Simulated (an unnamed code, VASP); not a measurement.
TiCo: VASP beside the unnamed code

File INCAR:

```
SYSTEM = TiCo
PREC     = Accurate       ! precision mode
ENCUT    = 520            ! plane-wave cutoff, eV
EDIFF    = 1E-6           ! SCF threshold, eV
ISMEAR   = 0              ! smearing method
SIGMA    = 0.15           ! smearing width, eV
LREAL    = .FALSE.        ! projectors in reciprocal space
LASPH    = .TRUE.         ! aspherical terms in the spheres
NELM     = 150            ! most SCF steps
ALGO     = Fast           ! electronic algorithm
ISIF     = 2              ! what is computed and relaxed
LWAVE    = .FALSE.        ! write WAVECAR
LCHARG   = .TRUE.         ! write CHGCAR
ISPIN    = 2              ! spin polarisation
MAGMOM   = 0 0.6          ! initial moments
LORBIT   = 11             ! projections on sites
LMAXMIX  = 4              ! l up to which the mixer works
GGA      = PE             ! functional
LELF     = .TRUE.         ! ELF
LVHAR    = .TRUE.       
NBANDS   = 22             ! bands
```

File KPOINTS:

```
regular mesh
0
G
  16 16 16
  0 0 0
```

The input POSCAR:

```
TiCo
1.0
    2.9861109900      0.0000000000      0.0000000000
    0.0000000000      3.0756943197      0.0000000000
    0.0000000000      0.0000000000      2.9861109900
Ti Co
1 1
Direct
    0.0000000000      0.0000000000      0.0000000000
    0.5000000000      0.5000000000      0.5000000000
```

Input for the unnamed code:

```yaml
crystal:
  lattice:
    - [2.98611099, 0.0, 0.0]
    - [0.0, 3.0756943197, 0.0]
    - [0.0, 0.0, 2.98611099]
  atoms:
    - { symbol: Ti, position: [0.0, 0.0, 0.0] }
    - { symbol: Co, position: [0.5, 0.5, 0.5], spin: 0.6 }
basis:
  ecutwfc: 420
kpoints:
  mp_grid: { grid: [16, 16, 16] }
hamiltonian:
  xc: pbe
scf:
  occupations: { method: gaussian, width: 0.15 }
output:
  forces: true
  stress: true
  eigenvalues: true
  populations: true
magnetization:
  spin_polarized: true
```

Change from the starting cell: strain +0.0300 x Voigt [0, 1, 0, 0, 0, 0], atoms carried along.

Alike in both runs: task single point; functional PBE; k mesh 16 × 16 × 16; occupations gaussian, width 0.15 eV; collinear spin.

|  | VASP | unnamed code |
| --- | --- | --- |
| version | VASP 6.6.1 | unnamed code |
| potentials or method | VASP PAW PBE potentials, release 64 (Ti_sv, Co) | scalar-relativistic, plane waves, PAW |
| plane-wave cutoff (eV) | 520 | 420 |
| valence electrons in the cell | 21 | 29 |

VASP gave:

| Property | Result |
| --- | --- |
| gap on the k mesh at the Fermi level (eV) | none |
| pressure (GPa) | -5.1 |
| traceless stress, the component that is largest in VASP (GPa) | -2.53 |
| net moment per atom (μB) | 0.43 |
| size of the moment on the site where the two differ most (μB) | 0.98 |

Task: Which values does the unnamed code return?

Result: gap on the k mesh at the Fermi level (eV): none; pressure (GPa): -4.8; traceless stress, the component that is largest in VASP (GPa): -2.66; net moment per atom (μB): 0.44; size of the moment on the site where the two differ most (μB): 1.01.

Site moments also hang on the region over which each program counts them. A gap of «none» marks a metal or a gap that the smearing closes. With one functional, cell and mesh, what is left measures potentials, basis and numerics. VASP's potentials hold 21 valence electrons a cell and the unnamed code's 29, so a difference there can come from the potentials and not from the codes.

Time and hardware:

|  | VASP | unnamed code |
| --- | --- | --- |
| wall time | not given | 39 s |
| run on | 1 core | 1 thread |
| processor | Intel Xeon 6975P-C (Granite Rapids) | Intel Xeon Platinum 8259CL (Skylake/Cascade Lake) |
| launch command | `mpirun -np 1 vasp_std > vasp.out` | `dft run input.yaml --threads 1 --pin off --max-ram 2560MiB --backend cpu --events-out ev --progress --plain --runs-dir out` |

Each time is that of a single run on a host shared with other jobs, which can slow it. A run may also have computed things that aren't shown. The unnamed code was a development build. These times show the scale of the cost.
